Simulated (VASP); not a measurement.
BAs, 2 atoms in the cell. It takes space group F-43m (No. 216, cubic). Conventional cell: a = 4.777 Å, b = 4.777 Å, c = 4.777 Å, α = 90.00°, β = 90.00°, γ = 90.00°. B (site symmetry -43m) has 4 As at 2.07 Å within 2.7 Å. Within 2.7 Å of As (site symmetry -43m) lie 4 B at 2.07 Å. 

```yaml
Program: VASP 6.6.1
Task: single point
Functional: PBE-based screened hybrid with 50 % exact exchange
Potentials_or_basis: VASP PAW PBE potentials, release 64 (B, As)
Cutoff: 420 eV
k_mesh: 4 × 4 × 4
Occupations: gaussian, width 0.05 eV
Spin: no spin polarisation
Dipole_correction: no
Grid_for_exact_exchange_PRECFOCK: Normal
Share_of_exact_exchange: 0.5
Further_INCAR_settings: ALGO = Normal; EDIFF = 1e-06; NBANDS = 11
Screening_parameter: 0.20787 1/Å
```

Potentials or basis: VASP PAW PBE potentials, release 64 (B, As).

The run is started by

```console
$ cat potpaw_PBE.64/B/POTCAR potpaw_PBE.64/As/POTCAR > POTCAR
$ cp INCAR.step1 INCAR
$ mpirun -np 1 vasp_std > vasp.out
$ cp INCAR.step2 INCAR
$ mpirun -np 1 vasp_std > vasp.out
```

Hardware: 1 thread of Intel Xeon 8481C, on a shared host.

Q: How long does it take, and how much memory?

A: Run time: 2.2 min on 1 thread of Intel Xeon 8481C, with other jobs on the host, peak memory 0.24 GiB. Counts: k points 8.
